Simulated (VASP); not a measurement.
# PtS2 in VASP: a series of runs, part 2 of 2

VASP 6.6.1.

## Step 3: Single point, r2SCAN

Contents of POSCAR:

```
PtS2
1.0
    3.5380018937      0.0000000000      0.0000000000
   -1.7690009468      3.0639995186      0.0000000000
    0.0000000000      0.0000000000     29.6849614792
Pt S
1 2
Direct
    0.0000000000      0.0000000000      0.3031838194
    0.3333333333      0.6666666667      0.3449446990
    0.6666666667      0.3333333333      0.2614229398
```

Contents of INCAR.step1:

```
PREC = Accurate
ENCUT = 440
ISMEAR = 0
SIGMA = 0.01
LREAL = False
LASPH = True
NELM = 120
LDIPOL = True
IDIPOL = 3
DIPOL = 0.5 0.5 0.303
NBANDS = 18
GGA = PE
ALGO = Normal
EDIFF = 1E-5
LWAVE = True
LCHARG = False
GGA_COMPAT = False
NELMDL = -8
```

Contents of INCAR.step2:

```
PREC = Accurate
ENCUT = 440
EDIFF = 1E-6
ISMEAR = 0
SIGMA = 0.01
LREAL = False
LASPH = True
NELM = 120
ALGO = Normal
ISIF = 2
LWAVE = False
LCHARG = False
LDIPOL = True
IDIPOL = 3
DIPOL = 0.5 0.5 0.303
METAGGA = R2SCAN
LMIXTAU = True
NBANDS = 18
ISTART = 1
GGA_COMPAT = False
```

Contents of KPOINTS:

```
Automatic mesh
0
Gamma
  12 12 1
```

Potentials or basis: VASP PAW PBE potentials, release 64 (Pt, S).

Started as:

```sh
> cat potpaw_PBE.64/Pt/POTCAR potpaw_PBE.64/S/POTCAR > POTCAR
> cp INCAR.step1 INCAR
> mpirun -np 1 vasp_std > vasp.out
> cp INCAR.step2 INCAR
> mpirun -np 1 vasp_std > vasp.out
```

OUTCAR:

```text
PREC = Accurate
   ENCUT = 440
   EDIFF = 1E-6
   ISMEAR = 0
   LREAL = False
   LASPH = True
   NELM = 120
   ISIF = 2
   METAGGA = R2SCAN
   ISTART = 1

 ion  position               nearest neighbor table
   1  0.000  0.000  0.303-   3 2.39   2 2.39   3 2.39   2 2.39   3 2.39   2 2.39
   2  0.333  0.667  0.345-   1 2.39   1 2.39   1 2.39
   3  0.667  0.333  0.261-   1 2.39   1 2.39   1 2.39

  LATTYP: Found a hexagonal cell.
 ALAT       =     3.5380018937
 C/A-ratio  =     8.3903181431

  Lattice vectors:

 A1 = (   3.5380018937,   0.0000000000,   0.0000000000)
 A2 = (  -1.7690009468,   3.0639995186,   0.0000000000)
 A3 = (   0.0000000000,   0.0000000000,  29.6849614792)

Analysis of symmetry for initial positions (statically):
=====================================================================
 Subroutine PRICEL returns:
 Original cell was already a primitive cell.

 Routine SETGRP: Setting up the symmetry group for a
 hexagonal supercell.

 Subroutine GETGRP returns: Found 12 space group operations
 (whereof  6 operations were pure point group operations)
 out of a pool of 24 trial point group operations.

The static configuration has the point symmetry C_3v.
 The point group associated with its full space group is D_3d.

Analysis of symmetry for dynamics (positions and initial velocities):
=====================================================================
 Subroutine PRICEL returns:
 Original cell was already a primitive cell.

 Routine SETGRP: Setting up the symmetry group for a
 hexagonal supercell.

 Subroutine GETGRP returns: Found 12 space group operations
 (whereof  6 operations were pure point group operations)
 out of a pool of 24 trial point group operations.

The dynamic configuration has the point symmetry C_3v.
 The point group associated with its full space group is D_3d.

 Subroutine INISYM returns: Found 12 space group operations
 (whereof  6 operations are pure point group operations),
[... 116 lines left out ...]
   LORBIT       =      0    0 simple, 1 ext, 2 COOP (PROOUT), +10 PAW based schemes
   METAGGA = R2SCAN    functional components
   LHFCALC =     F    Hartree Fock is set to
   AEXX    =    0.0000 exact exchange contribution
   IVDW    =     0    specifies the selected vdW correction
   LEPSILON=     F    determine dielectric tensor
   LRPA    =     F    only Hartree local field effects (RPA)
 non-spin polarized calculation
 Gauss-broadening in eV      SIGMA  =   0.01
  energy-cutoff  :      440.00
  volume of cell :      321.80
 maximum number of plane-waves:      6828
   NGX = 13   NGY = 13   NGZ =101

 dipolmoment           0.000000      0.000000      0.000000 electrons x Angstroem

 number of electron      21.9999993 magnetization

 dipolmoment           0.000000      0.000000     -0.000000 electrons x Angstroem

 Free energy of the ion-electron system (eV)
  ---------------------------------------------------
  ext. energy  EPLUGINS =         0.00000000
  ---------------------------------------------------
  free energy    TOTEN  =       -68.82570038 eV

  energy without entropy =      -68.82570038  energy(sigma->0) =      -68.82570038

 E-fermi :  -4.4373     XC(G=0):  -2.2037

 val. band max:       -4.5550000549   @ k =   0.1667   0.1667   0.0000
 cond. band min:      -2.5033562524   @ k =   0.2500  -0.0000   0.0000
 fundamental gap:      2.0516438025
 Fermi energy:        -4.4372722028

 k-point     1 :       0.0000    0.0000    0.0000
  band No.  band energies     occupation
      1     -19.1921      2.00000
      2     -16.8935      2.00000
      3     -10.3005      2.00000
      4     -10.3005      2.00000
      5     -10.0224      2.00000
      6      -7.5733      2.00000
[... 376 lines left out ...]
      5      -9.8987      2.00000
      6      -8.1225      2.00000
[... 10 lines left out ...]
     17       5.6774      0.00000
     18       5.7296      0.00000

------------------------ aborting loop because EDIFF is reached ----------------------------------------

 vacuum level on the upper side and lower side of the slab       (xc-potential included)        -0.028        -0.026

  FORCE on cell =-STRESS in cart. coord.  units (eV):
  Direction    XX          YY          ZZ          XY          YZ          ZX
  --------------------------------------------------------------------------------------
  -------------------------------------------------------------------------------------
  Total       -0.0173040     -0.0173040     -0.0372671     -0.0000000      0.0000000      0.0000000
  in kB       -0.0861536     -0.0861536     -0.1855465     -0.0000000      0.0000000      0.0000000
  external PRESSURE =      -0.1192846 kB  Pullay stress =       0.0000000 kB

 VOLUME and BASIS-vectors are now :
 -----------------------------------------------------------------------------
  energy-cutoff  :      440.00
  volume of cell :      321.80
      direct lattice vectors                 reciprocal lattice vectors
     3.538001894  0.000000000  0.000000000     0.282645411  0.163185404  0.000000000
    -1.769000947  3.063999519  0.000000000     0.000000000  0.326370808  0.000000000
     0.000000000  0.000000000 29.684961479     0.000000000  0.000000000  0.033687091

 POSITION                                       TOTAL-FORCE (eV/Angst)
 -----------------------------------------------------------------------------------
      0.00000      0.00000      9.00000         0.000000     -0.000000     -0.000000
     -0.00000      2.04267     10.23967        -0.000000      0.000000     -0.006565
      1.76900      1.02133      7.76033         0.000000      0.000000      0.006565
 -----------------------------------------------------------------------------------
    total drift:                                0.000001     -0.000001     -0.000072

  FREE ENERGIE OF THE ION-ELECTRON SYSTEM (eV)
  ---------------------------------------------------
  free  energy   TOTEN  =       -68.8257003778 eV

  energy  without entropy=      -68.8257003778  energy(sigma->0) =      -68.82570038

 vacuum level on the upper side and lower side of the slab         2.056         2.059
```

OUTCAR.step1:

```text
PREC = Accurate
   ENCUT = 440
   ISMEAR = 0
   LREAL = False
   LASPH = True
   NELM = 120
   GGA = PE
   EDIFF = 1E-5
   NELMDL = -8

 ion  position               nearest neighbor table
[... 620 lines left out ...]
     -0.00000      2.04267     10.23967         0.000000      0.000000      0.083376
      1.76900      1.02133      7.76033        -0.000000     -0.000000     -0.083376
 -----------------------------------------------------------------------------------
    total drift:                               -0.000000      0.000000      0.000113

  FREE ENERGIE OF THE ION-ELECTRON SYSTEM (eV)
  ---------------------------------------------------
  free  energy   TOTEN  =       -15.4509610452 eV

  energy  without entropy=      -15.4509610452  energy(sigma->0) =      -15.45096105

 vacuum level on the upper side and lower side of the slab         2.074         2.074
```

OSZICAR.step1:

```text
N       E                     dE             d eps       ncg     rms          rms(c)
DAV:   1     0.169161246866E+03    0.16916E+03   -0.65034E+03   684   0.761E+02
DAV:   2     0.324680498824E+01   -0.16591E+03   -0.15623E+03  1068   0.153E+02
DAV:   3    -0.164369010713E+02   -0.19684E+02   -0.19517E+02   874   0.672E+01
[... 12 lines left out ...]
DAV:  16    -0.154545827393E+02   -0.24108E-02   -0.23988E-03   892   0.226E-01    0.153E+00
DAV:  17    -0.154509438046E+02    0.36389E-02   -0.15142E-02   814   0.563E-01    0.178E-01
DAV:  18    -0.154514578407E+02   -0.51404E-03   -0.15717E-03   958   0.200E-01    0.602E-01
DAV:  19    -0.154509685618E+02    0.48928E-03   -0.12332E-03   842   0.166E-01    0.137E-01
DAV:  20    -0.154509610452E+02    0.75167E-05   -0.30348E-05   956   0.281E-02
   1 F= -.15450961E+02 E0= -.15450961E+02  d E =-.422581E-60
```

Wall time 8.9 min (1 thread of Intel Xeon 8481C, shared host); peak memory 0.44 GiB.

What came out:

- Free energy: -68.8257 eV
- Largest force: 0.007 eV/Å
- Band gap on the k mesh: 2.05 eV (least direct gap 2.21 eV)

Forces on the atoms (eV/Å):
```
Pt   0.000  0.000  0.000
S    0.000  0.000 -0.007
S    0.000  0.000  0.007
```

Levels at points of the mesh, in eV from the valence-band top:
```csv
k point,band 9,band 10,band 11,band 12,band 13,band 14
"(0.00, 0.00, 0.00)",-0.68,-0.22,-0.22,3.49,3.49,6.22
"(0.50, 0.00, 0.00)",-2.01,-1.75,-1.45,3.14,3.26,6.00
```

Caveat: the PAW data sets were made with another functional, which shifts forces and pressure a little; spin-orbit coupling is left out, which moves the levels of the heavy elements.
